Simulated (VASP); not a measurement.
# Hf (P6_3/mmc) in VASP: relaxation of cell and atoms with PBEsol

Aim: the relaxation of cell and atoms of Hf with PBEsol.

All numbers are computed with VASP 6.6.1; they aren't measurements. Logs are shortened: lines on timing, memory, paths and dates and some standing lists are left out, and cuts for length are marked.

### 1 The cell of the first run

Symmetry: P6_3/mmc, No. 194, hexagonal system. The conventional cell has a = 3.197 Å, b = 3.197 Å, c = 5.058 Å, α = 90.00°, β = 90.00°, γ = 120.00°. Within 4.1 Å of Hf (site symmetry -6m2) lie 12 Hf at 3.13 to 3.20 Å.

### 2 Relaxation of cell and atoms, PBEsol

INCAR reads:

```
PREC = Accurate ; ENCUT = 500
EDIFF = 1E-7 ; ISMEAR = -1
SIGMA = 0.05 ; LREAL = False
LASPH = True ; NELM = 120
ALGO = Normal ; ISIF = 3
LWAVE = False ; LCHARG = False
GGA = PS ; IBRION = 2
NSW = 80 ; EDIFFG = -0.03
GGA_COMPAT = False ; NELMIN = 4
```

KPOINTS reads:

```
Automatic mesh
0
Gamma
  6 6 4
```

POSCAR reads:

```
Hf
1.0
    3.1967000000      0.0000000000      0.0000000000
   -1.5983500000      2.7684230000      0.0000000000
    0.0000000000      0.0000000000      5.0578000000
Hf
2
Direct
    0.3333333333      0.6666666667      0.2500000000
    0.6666666667      0.3333333333      0.7500000000
```

Potentials or basis: VASP PAW PBE potentials, release 64 (Hf_pv).

Command:

```console
> cat potpaw_PBE.64/Hf_pv/POTCAR > POTCAR
> mpirun -np 1 vasp_std > vasp.out
```

OUTCAR:

```text
PREC = Accurate
   ENCUT = 500
   EDIFF = 1E-7
   ISMEAR = -1
   LREAL = False
   LASPH = True
   NELM = 120
   ISIF = 3
   GGA = PS
   IBRION = 2
   NSW = 80
   EDIFFG = -0.03
   NELMIN = 4

 ion  position               nearest neighbor table
   1  0.333  0.667  0.250-   2 3.13   2 3.13   2 3.13   2 3.13   2 3.13   2 3.13
   2  0.667  0.333  0.750-   1 3.13   1 3.13   1 3.13   1 3.13   1 3.13   1 3.13

  LATTYP: Found a hexagonal cell.
 ALAT       =     3.1967000000
 C/A-ratio  =     1.5821941377

  Lattice vectors:

 A1 = (   3.1967000000,   0.0000000000,   0.0000000000)
 A2 = (  -1.5983500000,   2.7684230000,   0.0000000000)
 A3 = (   0.0000000000,   0.0000000000,   5.0578000000)

Analysis of symmetry for initial positions (statically):
=====================================================================
 Subroutine PRICEL returns:
 Original cell was already a primitive cell.

 Routine SETGRP: Setting up the symmetry group for a
 hexagonal supercell.

 Subroutine GETGRP returns: Found 24 space group operations
 (whereof 12 operations were pure point group operations)
 out of a pool of 24 trial point group operations.

The static configuration has the point symmetry D_3d.
 The point group associated with its full space group is D_6h.

Analysis of symmetry for dynamics (positions and initial velocities):
=====================================================================
 Subroutine PRICEL returns:
 Original cell was already a primitive cell.

 Routine SETGRP: Setting up the symmetry group for a
 hexagonal supercell.

 Subroutine GETGRP returns: Found 24 space group operations
 (whereof 12 operations were pure point group operations)
 out of a pool of 24 trial point group operations.

The dynamic configuration has the point symmetry D_3d.
 The point group associated with its full space group is D_6h.

 Subroutine INISYM returns: Found 24 space group operations
 (whereof 12 operations are pure point group operations),
 and found     1 'primitive' translations

----------------------------------------------------------------------------------------

                                     Primitive cell

  volume of cell :      44.7606

  direct lattice vectors                    reciprocal lattice vectors
     3.196700000  0.000000000  0.000000000     0.312822598  0.180608238  0.000000000
    -1.598350000  2.768423000  0.000000000     0.000000000  0.361216476  0.000000000
     0.000000000  0.000000000  5.057800000     0.000000000  0.000000000  0.197714421

  length of vectors
     3.196700000  3.196699646  5.057800000     0.361216436  0.361216476  0.197714421

  position of ions in fractional coordinates (direct lattice)
     0.333333333  0.666666667  0.250000000
     0.666666667  0.333333333  0.750000000

  ion indices of the primitive-cell ions
   primitive index   ion index
                 1           1
                 2           2

----------------------------------------------------------------------------------------

 KPOINTS: Automatic mesh

Automatic generation of k-mesh.
 Grid dimensions read from file:
 generate k-points for:    6    6    4

 Generating k-lattice:

  Cartesian coordinates                     Fractional coordinates (reciprocal lattice)
     0.052137100  0.030101373  0.000000000     0.166666667  0.000000000  0.000000000
     0.000000000  0.060202746  0.000000000     0.000000000  0.166666667  0.000000000
     0.000000000  0.000000000  0.049428605     0.000000000  0.000000000  0.250000000

  Length of vectors
     0.060202739  0.060202746  0.049428605

  Shift w.r.t. Gamma in fractional coordinates (k-lattice)
     0.000000000  0.000000000  0.000000000

 Subroutine IBZKPT returns following result:
 ===========================================

 Found     21 irreducible k-points:

 Following reciprocal coordinates:
            Coordinates               Weight
  0.000000  0.000000  0.000000      1.000000
  0.166667  0.000000  0.000000      6.000000
  0.333333  0.000000  0.000000      6.000000
  0.500000  0.000000  0.000000      3.000000
  0.166667  0.166667  0.000000      6.000000
  0.333333  0.166667  0.000000     12.000000
[... 13 lines left out ...]
  0.333333  0.166667  0.500000     12.000000
  0.333333  0.333333  0.500000      2.000000
   k-points           NKPTS =     21   k-points in BZ     NKDIM =     21   number of bands    NBANDS=     14
   number of dos      NEDOS =    301   number of ions     NIONS =      2
   total plane-waves  NPLWV =  23040
   dimension x,y,z NGX =    24 NGY =   24 NGZ =   40
   dimension x,y,z NGXF=    48 NGYF=   48 NGZF=   80
   ions per type =               2
   NGX,Y,Z   is equivalent  to a cutoff of  12.48, 12.48, 13.15 a.u.
   NGXF,Y,Z  is equivalent  to a cutoff of  24.96, 24.96, 26.30 a.u.
 SYSTEM =  unknown system
   PREC   = accura    normal or accurate (medium, high low for compatibility)
   ISTART =      0    job   : 0-new  1-cont  2-samecut
   ICHARG =      2    charge: 1-file 2-atom 10-const
   ISPIN  =      1    spin polarized calculation?
   LNONCOLLINEAR =      F non collinear calculations
   LSORBIT =      F    spin-orbit coupling
   LASPH  =      T    aspherical Exc in radial PAW
   ENCUT  =  500.0 eV  36.75 Ry    6.06 a.u.   5.83  5.83  9.22*2*pi/ulx,y,z
   NELM   =    120;   NELMIN=  4; NELMDL= -5     # of ELM steps
   EDIFF  = 0.1E-06   stopping-criterion for ELM
   LREAL  =      F    real-space projection
   EDIFFG = -.3E-01   stopping-criterion for IOM
   NSW    =     80    number of steps for IOM
   IBRION =      2    ionic relax: 0-MD 1-quasi-New 2-CG
   NFREE  =      1    steps in history (QN), initial steepest desc. (CG)
   ISIF   =      3    stress and relaxation
   ISYM   =      2    0-nonsym 1-usesym 2-fastsym
   POTIM  = 0.5000    time-step for ionic-motion
   TEBEG  =    0.0;   TEEND  =   0.0 temperature during run
   PSTRESS=    0.0 pullay stress
   NELECT =      20.0000    total number of electrons
   NUPDOWN=      -1.0000    fix difference up-down
   EMIN   =  10.00;   EMAX   =-10.00  energy-range for DOS
   EFERMI =   0.00;   METHOD = LEGACY
   ISMEAR =    -1;   SIGMA  =   0.05  broadening in eV -4-tet -1-fermi 0-gaus
   EFERMI_NEDOS =   21; number of points for ismear=-14 and -15
   IALGO  =     38    algorithm
   IMIX   =      4    mixing-type and parameters
     AMIX     =   0.40;   BMIX     =  1.00
     AMIX_MAG =   1.60;   BMIX_MAG =  1.00
  volume/ion in A,a.u.               =      22.38       151.03
  Fermi-wavevector in a.u.,A,eV,Ry     =   1.251563  2.365112 21.312313  1.566411
  Thomas-Fermi vector in A             =   2.385505
   LORBIT       =      0    0 simple, 1 ext, 2 COOP (PROOUT), +10 PAW based schemes
   GGA     = PS    functional components
   LHFCALC =     F    Hartree Fock is set to
   AEXX    =    0.0000 exact exchange contribution
   IVDW    =     0    specifies the selected vdW correction
   LEPSILON=     F    determine dielectric tensor
   LRPA    =     F    only Hartree local field effects (RPA)
 conjugate gradient relaxation of ions
 non-spin polarized calculation
  energy-cutoff  :      500.00
  volume of cell :       44.76
 maximum number of plane-waves:      1152
 NGX is ok and might be reduce to    24

--------------------------------------- Ionic step        1  -------------------------------------------

 number of electron      20.0000004 magnetization

 Free energy of the ion-electron system (eV)
  ---------------------------------------------------
  ext. energy  EPLUGINS =         0.00000000
  ---------------------------------------------------
  free energy    TOTEN  =       -20.96611007 eV

  energy without entropy =      -20.94182013  energy(sigma->0) =      -20.95396510

------------------------ aborting loop because EDIFF is reached ----------------------------------------

  FORCE on cell =-STRESS in cart. coord.  units (eV):
  Direction    XX          YY          ZZ          XY          YZ          ZX
  --------------------------------------------------------------------------------------
  -------------------------------------------------------------------------------------
  Total       -1.1720969     -1.1720965     -0.9866154      0.0000000      0.0000000      0.0000000
  in kB      -41.9544575    -41.9544451    -35.3152680      0.0000000      0.0000000      0.0000000
  external PRESSURE =     -39.7413902 kB  Pullay stress =       0.0000000 kB

 VOLUME and BASIS-vectors are now :
 -----------------------------------------------------------------------------
  energy-cutoff  :      500.00
  volume of cell :       44.76
      direct lattice vectors                 reciprocal lattice vectors
     3.196700000  0.000000000  0.000000000     0.312822598  0.180608238  0.000000000
    -1.598350000  2.768423000  0.000000000     0.000000000  0.361216476  0.000000000
     0.000000000  0.000000000  5.057800000     0.000000000  0.000000000  0.197714421

 POSITION                                       TOTAL-FORCE (eV/Angst)
 -----------------------------------------------------------------------------------
     -0.00000      1.84562      1.26445        -0.000000     -0.000000      0.000000
      1.59835      0.92281      3.79335         0.000000      0.000000      0.000000
 -----------------------------------------------------------------------------------
    total drift:                                0.000000     -0.000000      0.000000

  FREE ENERGIE OF THE ION-ELECTRON SYSTEM (eV)
  ---------------------------------------------------
  free  energy   TOTEN  =       -20.9661100655 eV
[... 89 lines left out ...]
 VOLUME and BASIS-vectors are now :
 -----------------------------------------------------------------------------
  energy-cutoff  :      500.00
  volume of cell :       43.05
      direct lattice vectors                 reciprocal lattice vectors
     3.153096525  0.000000000  0.000000000     0.317148553  0.183105829 -0.000000000
    -1.576548263  2.730661300  0.000000000     0.000000000  0.366211657 -0.000000000
    -0.000000000  0.000000000  4.999728203    -0.000000000 -0.000000000  0.200010872

 POSITION                                       TOTAL-FORCE (eV/Angst)
 -----------------------------------------------------------------------------------
     -0.00000      1.82044      1.24993         0.000000     -0.000000      0.000000
      1.57655      0.91022      3.74980        -0.000000      0.000000      0.000000
 -----------------------------------------------------------------------------------
    total drift:                                0.000000     -0.000000      0.000000

  FREE ENERGIE OF THE ION-ELECTRON SYSTEM (eV)
  ---------------------------------------------------
  free  energy   TOTEN  =       -20.9877544237 eV

  energy  without entropy=      -20.9639129489  energy(sigma->0) =      -20.97583369

--------------------------------------- Ionic step        5  -------------------------------------------

 number of electron      19.9999995 magnetization

 Free energy of the ion-electron system (eV)
  ---------------------------------------------------
  ext. energy  EPLUGINS =         0.00000000
  ---------------------------------------------------
  free energy    TOTEN  =       -20.98791689 eV

  energy without entropy =      -20.96386722  energy(sigma->0) =      -20.97589205

 E-fermi :   5.0917     XC(G=0): -11.5683

 val. band max:        4.9658983619   @ k =   0.1667   0.0000   0.0000
 cond. band min:       5.0985235169   @ k =   0.3333   0.3333   0.2500
 fundamental gap:      0.1326251550
 Fermi energy:         5.0917170245

 k-point     1 :       0.0000    0.0000    0.0000
  band No.  band energies     occupation
      1     -25.9660      2.00000
      2     -25.1209      2.00000
      3     -25.1209      2.00000
      4     -24.9825      2.00000
      5     -24.9792      2.00000
      6     -24.9792      2.00000
      7      -2.4917      2.00000
      8       1.1773      2.00000
      9       5.7983      0.00000
     10       6.2134      0.00000
     11       6.2134      0.00000
     12       6.4491      0.00000
     13       7.0636      0.00000
     14       7.0636      0.00000

 k-point     2 :       0.1667    0.0000    0.0000
  band No.  band energies     occupation
      1     -25.8867      2.00000
      2     -25.2884      2.00000
      3     -25.1750      2.00000
      4     -25.1523      2.00000
      5     -25.0194      2.00000
      6     -25.0028      2.00000
      7      -1.6420      2.00000
      8       1.9756      2.00000
      9       4.7657      1.99706
     10       4.9659      1.85056
     11       6.2579      0.00000
     12       7.0002      0.00000
     13       7.0376      0.00000
     14       7.0946      0.00000
[... 334 lines left out ...]
 VOLUME and BASIS-vectors are now :
 -----------------------------------------------------------------------------
  energy-cutoff  :      500.00
  volume of cell :       43.05
      direct lattice vectors                 reciprocal lattice vectors
     3.150366233  0.000000000  0.000000000     0.317423412  0.183264519 -0.000000000
    -1.575183116  2.728296798 -0.000000000    -0.000000000  0.366529038 -0.000000000
    -0.000000000  0.000000000  5.008825180    -0.000000000 -0.000000000  0.199647615

 POSITION                                       TOTAL-FORCE (eV/Angst)
 -----------------------------------------------------------------------------------
     -0.00000      1.81886      1.25221        -0.000000      0.000000      0.000000
      1.57518      0.90943      3.75662         0.000000     -0.000000     -0.000000
 -----------------------------------------------------------------------------------
    total drift:                                0.000000     -0.000000      0.000000

  FREE ENERGIE OF THE ION-ELECTRON SYSTEM (eV)
  ---------------------------------------------------
  free  energy   TOTEN  =       -20.9879168869 eV

  energy  without entropy=      -20.9638672205  energy(sigma->0) =      -20.97589205

 reached required accuracy - stopping structural energy minimisation
```

Wall time 38 s (1 thread of Intel Xeon 8481C, shared host); peak memory 0.17 GiB.

Results:

| Quantity | Value |
| --- | --- |
| Free energy | -20.9879 eV |
| Relaxed volume | 21.53 Å³/atom |
| Relaxed cell | a = 3.150 Å, b = 3.150 Å, c = 5.009 Å, α = 90.00°, β = 90.00°, γ = 120.00° |
| Space group after relaxing (to 0.1 Å) | P6_3/mmc (No. 194) |
| Energy gained by relaxing | 10.9 meV/atom |
| Ionic steps | 5 |
| Pressure after relaxing | 0.1 GPa |
| Band gap on the k mesh | zero (bands 10 and 11 overlap by 1.33 eV) |

The path:
| step | energy change (eV) | largest force (eV/Å) | pressure (GPa) | volume (Å³) |
| --- | --- | --- | --- | --- |
| 1 | 0.0000 | 0.0000 | -3.97 | 44.76 |
| 2 | 0.0060 | 0.0000 | 5.06 | 41.26 |
| 3 | -0.0216 | 0.0000 | -0.02 | 43.08 |
| 4 | -0.0216 | 0.0000 | 0.07 | 43.05 |
| 5 | -0.0218 | 0.0000 | 0.06 | 43.05 |

Final structure:
```
Hf
1.0
     3.15037    0.00000    0.00000
    -1.57518    2.72830    0.00000
     0.00000    0.00000    5.00883
Hf
2
Direct
  0.33333 0.66667 0.25000
  0.66667 0.33333 0.75000
```

Caveat: the k points lie up to 0.38 Å⁻¹ apart in the final cell, too coarse for converged energies and pressures of a metal; the PAW data sets were made with another functional, which shifts forces and pressure a little; spin-orbit coupling is left out, which moves the levels of the heavy elements.

The gap in the log of VASP goes by the Fermi energy; the results here count the filled bands.